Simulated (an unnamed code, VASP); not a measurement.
**BC5: VASP beside the unnamed code**

```
CELL_PARAMETERS angstrom
2.45143 -2.68177 0.00000
2.45143 2.68177 0.00000
0.00000 0.00000 5.69046
ATOMIC_POSITIONS crystal
B 0.50000 0.50000 0.00000
C 0.18367 0.81633 0.00000
C 0.81633 0.18367 0.00000
C 0.71095 0.71095 0.50000
C 0.28905 0.28905 0.50000
C 0.00000 0.00000 0.50000
```

Alike in both runs: task relaxation of cell and atoms; functional PBE; k mesh 6 × 6 × 4; occupations gaussian, width 0.1 eV; no spin polarisation.

|  | VASP | unnamed code |
| --- | --- | --- |
| version | VASP 6.6.1 | unnamed code |
| potentials or method | VASP PAW PBE potentials, release 64 (B, C), cutoff 600 eV | scalar-relativistic, plane waves, PAW |
| valence electrons in the cell | 23 | 23 |

|  | VASP | unnamed code | unnamed code less VASP |
| --- | --- | --- | --- |
| gap on the k mesh at the Fermi level, each at its own relaxed structure (eV) | none | none | - |
| relaxed volume (Å³/atom) | 10.23 | 10.94 | +0.715 |
| relaxed cell length with the largest relative difference (Å) | 7.064 | 7.562 | +0.4978 |

A gap of «none» marks a metal or a gap that the smearing closes. One of these differences is far larger than is usual between the two programs; its cause wasn't traced.

Noted on VASP's run: the volume moved by over 15 %.

Wall times: PBE cell relaxation in the unnamed code, 50 s on one thread of Arm Neoverse V2. The hosts were shared with other jobs. The unnamed code was a development build.
